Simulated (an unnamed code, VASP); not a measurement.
# One calculation of Bi2Te3, two programs

```xyz
5
Lattice="4.3121 0.0000 0.0000 -2.1561 3.7344 0.0000 0.0000 0.0000 38.9600" Properties=species:S:1:pos:R:3 pbc="T T T"
Te    2.1561    1.2448    7.0644
Te    0.0000    0.0000   10.7900
Te    0.0000    2.4896   14.5156
Bi    0.0000    2.4896    8.7711
Bi    2.1561    1.2448   12.8089
```

Alike in both runs: functional LDA; k mesh 12 × 12 × 1; occupations gaussian, width 0.03 eV; no spin polarisation.

The unnamed code relaxed the structure, and its values are those at the end. VASP's run is a single point on that final structure, the one shown.

|  | VASP | unnamed code |
| --- | --- | --- |
| version | VASP 6.6.1 | unnamed code |
| potentials or method | VASP PAW LDA potentials, release 64 (Te, Bi_d) | scalar-relativistic, plane waves, PAW |
| plane-wave cutoff (eV) | 400 | 420 |
| valence electrons in the cell | 48 | 78 |

```tsv
	VASP	unnamed code	unnamed code less VASP
gap on the k mesh at the Fermi level (eV)	0.94	0.96	+0.012
least direct gap on the mesh (eV)	1.21	1.22	+0.013
rms of the force components (eV/Å)	0.016	0.000	-0.0155
```

The unnamed code warns that its potentials were made for another functional, while VASP's fit it. LDA's correlation is that of Perdew and Zunger in VASP and of Perdew and Wang (1992) in the unnamed code. VASP's potentials hold 48 valence electrons a cell and the unnamed code's 78, so a difference there can come from the potentials and not from the codes. The unnamed code's warnings: slab cell height set, structure snapped to symmetry, xc potential rough in thin density.

Spin-orbit coupling is off throughout.

Time and hardware:

- unnamed code: 158 s of wall time on 2 threads of an Arm Neoverse V2, started by `dft run input.yaml --threads 2 --pin off --max-ram 5120MiB --backend cpu --events-out ev --progress --plain --runs-dir out`.

Each run was timed once on a shared host, so it is rough. The unnamed code's time covers its whole relaxation, of 7 steps. The unnamed code was a development build.
